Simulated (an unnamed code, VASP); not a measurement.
# Two plane-wave programs on CuO

File POSCAR:

```
CuO
1.0
    2.3446500000     -1.7134000000      0.0000000000
    2.3446500000      1.7134000000      0.0000000000
   -0.8605500000      0.0000000000      5.0594400000
Cu O
2 2
Direct
    0.0032000000      0.4968000000      0.0000000000
    0.4968000000      0.0032000000      0.5000000000
    0.5714000000      0.4056000000      0.2537000000
    0.4056000000      0.5714000000      0.7537000000
```

INCAR.step1

```
PREC = Accurate
ENCUT = 520
ISMEAR = 0
SIGMA = 0.1
LREAL = F
LASPH = T
NELM = 150
ISPIN = 2
MAGMOM = 0.7 0.7 0.35 0.35
LMAXMIX = 4
NBANDS = 29
GGA = PE
ALGO = Normal
EDIFF = 1E-4
LWAVE = T
LCHARG = F
```

INCAR.step2

```
PREC = Accurate
ENCUT = 520
EDIFF = 1E-6
ISMEAR = 0
SIGMA = 0.1
LREAL = F
LASPH = T
NELM = 150
ALGO = Normal
ISIF = 2
LWAVE = F
LCHARG = F
ISPIN = 2
MAGMOM = 0.7 0.7 0.35 0.35
LORBIT = 11
LMAXMIX = 4
METAGGA = R2SCAN
LMIXTAU = T
NBANDS = 29
ISTART = 1
```

Contents of KPOINTS:

```
Automatic mesh
0
Gamma
  4 4 2
```

Input for the unnamed code:

```yaml
crystal:
  lattice:
    - [2.34465, -1.7134, 0.0]
    - [2.34465, 1.7134, 0.0]
    - [-0.86055, 0.0, 5.05944]
  atoms:
    - { symbol: Cu, position: [0.0032, 0.4968, 0.0], spin: 0.7 }
    - { symbol: Cu, position: [0.4968, 0.0032, 0.5], spin: 0.7 }
    - { symbol: O, position: [0.5714, 0.4056, 0.2537], spin: 0.35 }
    - { symbol: O, position: [0.4056, 0.5714, 0.7537], spin: 0.35 }
basis:
  ecutwfc: 500
kpoints:
  mp_grid: { grid: [4, 4, 2] }
hamiltonian:
  xc: r2scan
scf:
  occupations: { method: gaussian, width: 0.1 }
output:
  forces: true
  stress: true
  eigenvalues: true
  populations: true
magnetization:
  spin_polarized: true
```

Alike in both runs: task single point; functional r2SCAN; k mesh 4 × 4 × 2; occupations gaussian, width 0.1 eV; collinear spin.

|  | VASP | unnamed code |
| --- | --- | --- |
| version | VASP 6.6.1 | unnamed code |
| potentials or method | VASP PAW PBE potentials, release 64 (Cu, O) | scalar-relativistic, plane waves, PAW |
| plane-wave cutoff (eV) | 520 | 500 |
| valence electrons in the cell | 34 | 50 |

|  | VASP | unnamed code | unnamed code less VASP |
| --- | --- | --- | --- |
| gap on the k mesh at the Fermi level (eV) | none | none | - |
| pressure (GPa) | -0.2 | -0.9 | -0.68 |
| traceless stress, the component that is largest in VASP (GPa) | 1.42 | 1.35 | -0.071 |
| rms of the force components (eV/Å) | 0.449 | 0.460 | +0.0112 |
| net moment per atom (μB) | 0.12 | 0.30 | +0.173 |
| size of the moment on the site where the two differ most (μB) | 0.17 | 0.41 | +0.240 |

The net moments are unlike, so the other rows may belong to different states. VASP's potentials were made for PBE, not for r2SCAN. Site moments also hang on the region over which each program counts them. Atom by atom the forces differ by 0.034 eV/Å (rms over components). A gap of «none» marks a metal or a gap that the smearing closes. VASP's potentials hold 34 valence electrons a cell and the unnamed code's 50, so a difference there can come from the potentials and not from the codes. The unnamed code's warnings: stability check not made.

The k mesh is coarse, so the values compare programs but aren't converged.

Run times:

|  | unnamed code | VASP |
| --- | --- | --- |
| wall time | 34 s | not given |
| run on | 1 thread | 1 core |
| processor | Intel Xeon at 2.5 GHz (Skylake/Cascade Lake) | Intel Xeon 6975P-C (Granite Rapids) |
| launch command | `dft run input.yaml --threads 1 --pin off --max-ram 2560MiB --backend cpu --events-out ev --progress --plain --runs-dir out` | `mpirun -np 1 vasp_std > vasp.out` |

Each time is that of a single run on a host shared with other jobs, which can slow it. A run may also have computed things that aren't shown. The unnamed code was a development build.
